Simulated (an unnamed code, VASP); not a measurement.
# Two plane-wave programs on Sc2GeSe

File INCAR:

```
SYSTEM = Sc2GeSe
ALGO = Normal ; EDIFF = 1E-6
EDIFFG = -0.04 ; ENCUT = 600
GGA = PE ; IBRION = 2
ISIF = 3 ; ISMEAR = 0
LASPH = .True. ; LCHARG = .False.
LREAL = .False. ; LWAVE = .False.
NELM = 100 ; NSW = 90
PREC = Accurate ; SIGMA = 0.1
```

KPOINTS

```
k-points
0
Gamma
  6 6 4
  0 0 0
```

POSCAR

```
Sc2GeSe
1.0
    4.6256105500      0.0000000000      0.0000000000
   -2.3128052800      4.0058962500      0.0000000000
    0.0000000000      0.0000000000      4.3940609500
Sc Ge Se
2 1 1
Direct
    0.3333333300      0.6666666700      0.7138969500
    0.6666666700      0.3333333300      0.7138969500
    0.0000000000      0.0000000000      0.8399806900
    0.0000000000      0.0000000000      0.3031666400
```

Input for the unnamed code:

```yaml
crystal:
  lattice:
    - [4.62561055, 0.0, 0.0]
    - [-2.31280528, 4.00589625, 0.0]
    - [0.0, 0.0, 4.39406095]
  atoms:
    - { symbol: Sc, position: [0.33333333, 0.66666667, 0.71389695] }
    - { symbol: Sc, position: [0.66666667, 0.33333333, 0.71389695] }
    - { symbol: Ge, position: [0.0, 0.0, 0.83998069] }
    - { symbol: Se, position: [0.0, 0.0, 0.30316664] }
basis:
  ecutwfc: 420
kpoints:
  mp_grid: { grid: [6, 6, 4] }
hamiltonian:
  xc: pbe
scf:
  occupations: { method: gaussian, width: 0.1 }
  lower_state_search: "off"
output:
  forces: true
  stress: true
  eigenvalues: true
relax:
  adjacent_minimum: "off"
  f_tol: 0.04
  max_steps: 70
  cell: { stress_tol: 0.4 }
```

Alike in both runs: task relaxation of cell and atoms; functional PBE; k mesh 6 × 6 × 4; occupations gaussian, width 0.1 eV; no spin polarisation.

|  | VASP | unnamed code |
| --- | --- | --- |
| version | VASP 6.6.1 | unnamed code |
| potentials or method | VASP PAW PBE potentials, release 64 (Sc_sv, Ge_d, Se), cutoff 600 eV | scalar-relativistic, plane waves, PAW |
| valence electrons in the cell | 42 | 52 |

```csv
,VASP,unnamed code,unnamed code less VASP
"gap on the k mesh at the Fermi level, each at its own relaxed structure (eV)",none,none,-
relaxed volume (Å³/atom),25.70,25.62,-0.089
relaxed cell length with the largest relative difference (Å),4.610,4.602,-0.0084
```

A gap of «none» marks a metal or a gap that the smearing closes. VASP's potentials hold 42 valence electrons a cell and the unnamed code's 52, so a difference there can come from the potentials and not from the codes.

Noted on VASP's run: the volume moved by over 15 %.

Run times:

- unnamed code: 96 s of wall time on 1 thread of an Arm Neoverse V1, started by `dft run input.yaml --threads 1 --pin off --max-ram 2560MiB --backend cpu --events-out ev --progress --plain --runs-dir out`.

Each run was timed once on a shared host, so it is rough. The unnamed code's time covers its whole relaxation, of 12 steps. The unnamed code was a development build. These times show the scale of the cost.
